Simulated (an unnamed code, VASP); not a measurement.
## One calculation of Zn4SeS3, two programs

Contents of INCAR:

```
SYSTEM = Zn4SeS3
ALGO = Normal ; EDIFF = 1E-6
ENCUT = 520 ; GGA = PE
ISIF = 2 ; ISMEAR = 0
LASPH = .TRUE. ; LCHARG = .FALSE.
LREAL = .FALSE. ; LWAVE = .FALSE.
NBANDS = 46 ; NELM = 60
PREC = Accurate ; SIGMA = 0.02
```

Contents of KPOINTS:

```
k-points
0
G
  6 6 6
  0 0 0
```

The input POSCAR:

```
Zn4SeS3
1.0
    5.5155751000      0.0000000000      0.0000000000
    0.0000000000      5.5155751000      0.0000000000
    0.0000000000      0.0000000000      5.5155751000
Zn Se S
4 1 3
Direct
    0.7436060000      0.7436060000      0.7436060000
    0.7436060000      0.2563940000      0.2563940000
    0.2563940000      0.7436060000      0.2563940000
    0.2563940000      0.2563940000      0.7436060000
    0.0000000000      0.0000000000      0.0000000000
    0.5000000000      0.5000000000      0.0000000000
    0.5000000000      0.0000000000      0.5000000000
    0.0000000000      0.5000000000      0.5000000000
```

Input for the unnamed code:

```yaml
crystal:
  lattice:
    - [5.5155751, 0.0, 0.0]
    - [0.0, 5.5155751, 0.0]
    - [0.0, 0.0, 5.5155751]
  atoms:
    - { symbol: Zn, position: [0.743606, 0.743606, 0.743606] }
    - { symbol: Zn, position: [0.743606, 0.256394, 0.256394] }
    - { symbol: Zn, position: [0.256394, 0.743606, 0.256394] }
    - { symbol: Zn, position: [0.256394, 0.256394, 0.743606] }
    - { symbol: Se, position: [0.0, 0.0, 0.0] }
    - { symbol: S, position: [0.5, 0.5, 0.0] }
    - { symbol: S, position: [0.5, 0.0, 0.5] }
    - { symbol: S, position: [0.0, 0.5, 0.5] }
basis:
  ecutwfc: 420
kpoints:
  mp_grid: { grid: [6, 6, 6] }
  band_path: { path: [VBM, CBM], npoints: 2 }
hamiltonian:
  xc: pbe
scf:
  occupations: { method: gaussian, width: 0.02 }
output:
  forces: false
  stress: false
  eigenvalues: true
checkpoint:
  read: start.run
  write: ck
  compress: false
  write_wavefunctions: false
  write_every: 100000
```

Alike in both runs: task single point; functional PBE; k mesh 6 × 6 × 6; occupations gaussian, width 0.02 eV; no spin polarisation.

|  | VASP | unnamed code |
| --- | --- | --- |
| version | VASP 6.6.1 | unnamed code |
| potentials or method | VASP PAW PBE potentials, release 64 (Zn, Se, S) | scalar-relativistic, plane waves, PAW |
| plane-wave cutoff (eV) | 520 | 420 |
| valence electrons in the cell | 72 | 82 |

|  | VASP | unnamed code | unnamed code less VASP |
| --- | --- | --- | --- |
| gap on the k mesh at the Fermi level (eV) | 1.73 | 1.73 | -0.002 |
| least direct gap on the mesh (eV) | 1.73 | 1.73 | -0.002 |

VASP's potentials hold 72 valence electrons a cell and the unnamed code's 82, so a difference there can come from the potentials and not from the codes.

Cost of the runs:

- unnamed code: 12 s of wall time on 4 threads of an Arm Neoverse V2, started by `dft run input.yaml --threads 4 --pin off --max-ram 8192MiB --backend cpu --events-out ev --progress --plain --runs-dir out`.

Each time is that of a single run on a host shared with other jobs, which can slow it. A run may also have computed things that aren't shown. The unnamed code was a development build. These times show the scale of the cost.
